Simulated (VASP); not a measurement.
# TaW (an interface model) in VASP: single point with PBE+D3(BJ)

Aim: the single point of TaW (an interface model) with PBE+D3(BJ).

Everything below comes from runs of VASP 6.6.1. Logs are shortened: lines on timing, memory, paths and dates and some standing lists are left out, and cuts for length are marked.

**1. The cell of the first run**

The cell holds layers of an interface, 8 atoms: a = 2.874 Å, b = 2.874 Å, c = 28.724 Å, α = 90.00°, β = 90.00°, γ = 109.47°.

**2. Single point, PBE+D3(BJ)**

Contents of INCAR:

```
  PREC = Accurate
  ENCUT = 400
  EDIFF = 1E-6
  ISMEAR = 1
  SIGMA = 0.1
  LREAL = F
  LASPH = T
  NELM = 120
  ALGO = Normal
  ISIF = 2
  LWAVE = F
  LCHARG = F
  LDIPOL = T
  IDIPOL = 3
  DIPOL = 0.5 0.5 0.490
  GGA = PE
  IVDW = 12
  NBANDS = 60
  GGA_COMPAT = F
  NELMDL = -8
```

Contents of KPOINTS:

```
Automatic mesh
0
Gamma
  12 12 1
```

Contents of POSCAR:

```
TaW
1.0
    2.8742890897      0.0000000043      0.0000000000
   -0.9580963254      2.7099057553      0.0000000000
    0.0000000000      0.0000000000     28.7243460437
Ta W
4 4
Direct
    0.0000000000      0.0000000000      0.2088820400
    0.5000000000      0.5000000000      0.2871606844
    0.0000000000      0.0000000000      0.3689806790
    0.5000000000      0.5000000000      0.4480015856
    0.5000000000      0.5000000000      0.5404318717
    0.0000000000      0.0000000000      0.6152944960
    0.5000000000      0.5000000000      0.6913706938
    0.0000000000      0.0000000000      0.7635222363
```

Potentials or basis: VASP PAW PBE potentials, release 64 (Ta_pv, W_sv).

Launch:

```
cat potpaw_PBE.64/Ta_pv/POTCAR potpaw_PBE.64/W_sv/POTCAR > POTCAR
mpirun -np 1 vasp_std > vasp.out
```

OUTCAR:

```text
PREC = Accurate
   ENCUT = 400
   EDIFF = 1E-6
   ISMEAR = 1
   LREAL = F
   LASPH = T
   NELM = 120
   ISIF = 2
   GGA = PE
   IVDW = 12
   NELMDL = -8
 IVDW          = 12

 ion  position               nearest neighbor table
   1  0.000  0.000  0.209-   2 2.79   2 2.79   2 3.25   2 3.25
   2  0.500  0.500  0.287-   1 2.79   1 2.79   3 2.88   3 2.88   1 3.25   1 3.25   3 3.32   3 3.32

   3  0.000  0.000  0.369-   4 2.81   4 2.81   2 2.88   2 2.88   4 3.26   4 3.26   2 3.32   2 3.32

   4  0.500  0.500  0.448-   5 2.65   3 2.81   3 2.81   3 3.26   3 3.26
   5  0.500  0.500  0.540-   4 2.65   6 2.72   6 2.72   6 3.18   6 3.18
   6  0.000  0.000  0.615-   5 2.72   5 2.72   7 2.74   7 2.74   5 3.18   5 3.18   7 3.21   7 3.21

   7  0.500  0.500  0.691-   8 2.66   8 2.66   6 2.74   6 2.74   8 3.13   8 3.13   6 3.21   6 3.21

   8  0.000  0.000  0.764-   7 2.66   7 2.66   7 3.13   7 3.13

  LATTYP: Found a base centered orthorhombic cell.
 ALAT       =     3.3189431956
 B/A-ratio  =     1.4142135392
 C/A-ratio  =     8.6546663653

  Lattice vectors:

 A1 = (   2.8742890897,   0.0000000043,   0.0000000000)
 A2 = (  -0.9580963254,   2.7099057553,   0.0000000000)
 A3 = (   0.0000000000,   0.0000000000,  28.7243460437)

Analysis of symmetry for initial positions (statically):
=====================================================================
 Subroutine PRICEL returns:
 Original cell was already a primitive cell.

 Routine SETGRP: Setting up the symmetry group for a
 base centered orthorhombic supercell.

 Subroutine GETGRP returns: Found  4 space group operations
 (whereof  4 operations were pure point group operations)
 out of a pool of  8 trial point group operations.

The static configuration has the point symmetry C_2v.

Analysis of symmetry for dynamics (positions and initial velocities):
=====================================================================
 Subroutine PRICEL returns:
 Original cell was already a primitive cell.

 Routine SETGRP: Setting up the symmetry group for a
 base centered orthorhombic supercell.

 Subroutine GETGRP returns: Found  4 space group operations
 (whereof  4 operations were pure point group operations)
 out of a pool of  8 trial point group operations.

The dynamic configuration has the point symmetry C_2v.

 Subroutine INISYM returns: Found  4 space group operations
 (whereof  4 operations are pure point group operations),
 and found     1 'primitive' translations

----------------------------------------------------------------------------------------

                                     Primitive cell

  volume of cell :     223.7354

  direct lattice vectors                    reciprocal lattice vectors
     2.874289090  0.000000004  0.000000000     0.347912116  0.123005503  0.000000000
    -0.958096325  2.709905755  0.000000000    -0.000000001  0.369016523  0.000000000
     0.000000000  0.000000000 28.724346044     0.000000000  0.000000000  0.034813673

  length of vectors
     2.874289090  2.874289090 28.724346044     0.369016523  0.369016523  0.034813673

  position of ions in fractional coordinates (direct lattice)
     0.000000000  0.000000000  0.208882040
     0.500000000  0.500000000  0.287160684
     0.000000000  0.000000000  0.368980679
     0.500000000  0.500000000  0.448001586
     0.500000000  0.500000000  0.540431872
     0.000000000  0.000000000  0.615294496
     0.500000000  0.500000000  0.691370694
     0.000000000  0.000000000  0.763522236

  ion indices of the primitive-cell ions
   primitive index   ion index
                 1           1
                 2           2
                 3           3
                 4           4
                 5           5
                 6           6
                 7           7
                 8           8

----------------------------------------------------------------------------------------

 KPOINTS: Automatic mesh

Automatic generation of k-mesh.
 Grid dimensions read from file:
 generate k-points for:   12   12    1

 Generating k-lattice:

  Cartesian coordinates                     Fractional coordinates (reciprocal lattice)
     0.028992676  0.010250459  0.000000000     0.083333333  0.000000000  0.000000000
    -0.000000000  0.030751377  0.000000000     0.000000000  0.083333333  0.000000000
     0.000000000  0.000000000  0.034813673     0.000000000  0.000000000  1.000000000

  Length of vectors
     0.030751377  0.030751377  0.034813673

  Shift w.r.t. Gamma in fractional coordinates (k-lattice)
     0.000000000  0.000000000  0.000000000

 Subroutine IBZKPT returns following result:
 ===========================================

 Found     43 irreducible k-points:

 Following reciprocal coordinates:
            Coordinates               Weight
  0.000000  0.000000  0.000000      1.000000
  0.083333  0.000000  0.000000      4.000000
  0.166667  0.000000  0.000000      4.000000
  0.250000 -0.000000  0.000000      4.000000
  0.333333  0.000000  0.000000      4.000000
  0.416667  0.000000  0.000000      4.000000
[... 16 lines left out ...]
  0.500000  0.166667  0.000000      4.000000
 -0.416667  0.166667  0.000000      4.000000
 [... further k-points ...]
   k-points           NKPTS =     43   k-points in BZ     NKDIM =     43   number of bands    NBANDS=     60
   number of dos      NEDOS =    301   number of ions     NIONS =      8
   total plane-waves  NPLWV =  76800
   dimension x,y,z NGX =    20 NGY =   20 NGZ =  192
   dimension x,y,z NGXF=    40 NGYF=   40 NGZF=  384
   ions per type =               4   4
   NGX,Y,Z   is equivalent  to a cutoff of  11.57, 11.57, 11.11 a.u.
   NGXF,Y,Z  is equivalent  to a cutoff of  23.14, 23.14, 22.22 a.u.
 SYSTEM =  unknown system
   PREC   = accura    normal or accurate (medium, high low for compatibility)
   ISTART =      0    job   : 0-new  1-cont  2-samecut
   ICHARG =      2    charge: 1-file 2-atom 10-const
   ISPIN  =      1    spin polarized calculation?
   LNONCOLLINEAR =      F non collinear calculations
   LSORBIT =      F    spin-orbit coupling
   LASPH  =      T    aspherical Exc in radial PAW
   ENCUT  =  400.0 eV  29.40 Ry    5.42 a.u.   4.69  4.69 46.84*2*pi/ulx,y,z
   NELM   =    120;   NELMIN=  2; NELMDL= -8     # of ELM steps
   EDIFF  = 0.1E-05   stopping-criterion for ELM
   LREAL  =      F    real-space projection
   EDIFFG = 0.1E-04   stopping-criterion for IOM
   NSW    =      0    number of steps for IOM
   IBRION =     -1    ionic relax: 0-MD 1-quasi-New 2-CG
   NFREE  =      0    steps in history (QN), initial steepest desc. (CG)
   ISIF   =      2    stress and relaxation
   ISYM   =      2    0-nonsym 1-usesym 2-fastsym
   POTIM  = 0.5000    time-step for ionic-motion
   TEBEG  =    0.0;   TEEND  =   0.0 temperature during run
   PSTRESS=    0.0 pullay stress
   NELECT =     100.0000    total number of electrons
   NUPDOWN=      -1.0000    fix difference up-down
   EMIN   =  10.00;   EMAX   =-10.00  energy-range for DOS
   EFERMI =   0.00;   METHOD = LEGACY
   ISMEAR =     1;   SIGMA  =   0.10  broadening in eV -4-tet -1-fermi 0-gaus
   EFERMI_NEDOS =   21; number of points for ismear=-14 and -15
   IALGO  =     38    algorithm
   IMIX   =      4    mixing-type and parameters
     AMIX     =   0.40;   BMIX     =  1.00
     AMIX_MAG =   1.60;   BMIX_MAG =  1.00
  volume/ion in A,a.u.               =      27.97       188.73
  Fermi-wavevector in a.u.,A,eV,Ry     =   1.251689  2.365350 21.316606  1.566726
  Thomas-Fermi vector in A             =   2.385625
   LORBIT       =      0    0 simple, 1 ext, 2 COOP (PROOUT), +10 PAW based schemes
   GGA     = PE    functional components
   LHFCALC =     F    Hartree Fock is set to
   AEXX    =    0.0000 exact exchange contribution
   IVDW    =    12    specifies the selected vdW correction
   LEPSILON=     F    determine dielectric tensor
   LRPA    =     F    only Hartree local field effects (RPA)
 non-spin polarized calculation
 Methfessel and Paxton  Order N= 1 SIGMA  =   0.10
  energy-cutoff  :      400.00
  volume of cell :      223.74
 maximum number of plane-waves:      4113
   NGX =  9   NGY =  9   NGZ = 93

 dipolmoment           0.000000      0.000000      0.001695 electrons x Angstroem

 number of electron     100.0000030 magnetization

 dipolmoment           0.000000      0.000000     -0.005327 electrons x Angstroem

 Free energy of the ion-electron system (eV)
  ---------------------------------------------------
  ext. energy  EPLUGINS =         0.00000000
  ---------------------------------------------------
  free energy    TOTEN  =       -94.78418543 eV

  energy without entropy =      -94.78188144  energy(sigma->0) =      -94.78341743

 E-fermi :   3.3341     XC(G=0):  -8.8737

 val. band max:        3.3256276372   @ k =  -0.4167   0.0833   0.0000
 cond. band min:       3.3362335495   @ k =   0.1667   0.0833   0.0000
 fundamental gap:      0.0106059124
 Fermi energy:         3.3340913105

 k-point     1 :       0.0000    0.0000    0.0000
  band No.  band energies     occupation
      1     -70.8922      2.00000
      2     -70.8351      2.00000
      3     -70.7332      2.00000
      4     -70.6822      2.00000
      5     -35.5595      2.00000
      6     -35.2514      2.00000
[... 52 lines left out ...]
     59       5.1625     -0.00000
     60       5.1806     -0.00000

 k-point     2 :       0.0833    0.0000    0.0000
  band No.  band energies     occupation
      1     -70.8881      2.00000
      2     -70.8326      2.00000
      3     -70.7321      2.00000
      4     -70.6803      2.00000
      5     -35.5439      2.00000
      6     -35.2687      2.00000
[... 1375 lines left out ...]
     59       5.8010      0.00000
     60       6.0017      0.00000

 k-point    24 :      -0.4167    0.1667    0.0000
  band No.  band energies     occupation
      1     -70.8336      2.00000
      2     -70.7962      2.00000
      3     -70.7076      2.00000
      4     -70.6480      2.00000
      5     -35.4842      2.00000
      6     -35.4289      2.00000
[... 52 lines left out ...]
     59       5.7500      0.00000
     60       6.0479      0.00000

 [... further k-points ...]

------------------------ aborting loop because EDIFF is reached ----------------------------------------

 vacuum level on the upper side and lower side of the slab       (xc-potential included)        -0.340        -0.258

 Edisp (eV)   -4.38764

 E8    (eV) :    -2.3081

  FORCE on cell =-STRESS in cart. coord.  units (eV):
  Direction    XX          YY          ZZ          XY          YZ          ZX
  --------------------------------------------------------------------------------------
  -------------------------------------------------------------------------------------
  Total     -15.07084   -15.77657    -3.50210    -0.99805     0.00000     0.00000
  in kB    -107.92284  -112.97657   -25.07864    -7.14705     0.00000     0.00000
  external pressure =      -81.99 kB  Pullay stress =        0.00 kB

 VOLUME and BASIS-vectors are now :
 -----------------------------------------------------------------------------
  energy-cutoff  :      400.00
  volume of cell :      223.74
      direct lattice vectors                 reciprocal lattice vectors
     2.874289090  0.000000004  0.000000000     0.347912116  0.123005503  0.000000000
    -0.958096325  2.709905755  0.000000000    -0.000000001  0.369016523  0.000000000
     0.000000000  0.000000000 28.724346044     0.000000000  0.000000000  0.034813673

 POSITION                                       TOTAL-FORCE (eV/Angst)
 -----------------------------------------------------------------------------------
      0.00000      0.00000      6.00000        -0.000000      0.000000      0.139917
      0.95810      1.35495      8.24850         0.000000      0.000000      0.095919
      0.00000      0.00000     10.59873         0.000000      0.000000      0.012744
      0.95810      1.35495     12.86855         0.000000      0.000000     -0.010516
      0.95810      1.35495     15.52355         0.000000      0.000000      0.001899
      0.00000      0.00000     17.67393         0.000000      0.000000     -0.015570
      0.95810      1.35495     19.85917        -0.000000      0.000000     -0.108180
      0.00000      0.00000     21.93168         0.000000      0.000000     -0.116212
 -----------------------------------------------------------------------------------
    total drift:                                0.000000      0.000000      0.000699

  FREE ENERGIE OF THE ION-ELECTRON SYSTEM (eV)
  ---------------------------------------------------
  free  energy   TOTEN  =       -99.1718237384 eV

  energy  without entropy=      -99.1695197510  energy(sigma->0) =      -99.17105574

 vacuum level on the upper side and lower side of the slab         7.694         7.773
```

Run time: 28 min. Hardware: 1 thread of Oxide Virtual Turin-like, shared host; peak memory 0.43 GiB.

Results:

```
Free energy                : -99.1718 eV
Largest force              : 0.140 eV/Å
Band gap on the k mesh     : zero (bands 50 and 51 overlap by 1.43 eV)
Dispersion energy per atom : -0.548 eV
```

Forces on the atoms (eV/Å):
```
Ta   0.000  0.000  0.140
Ta   0.000  0.000  0.096
Ta   0.000  0.000  0.013
Ta   0.000  0.000 -0.011
W    0.000  0.000  0.002
W    0.000  0.000 -0.016
W    0.000  0.000 -0.108
W    0.000  0.000 -0.116
```

Caveat: spin-orbit coupling is left out, which moves the levels of the heavy elements.
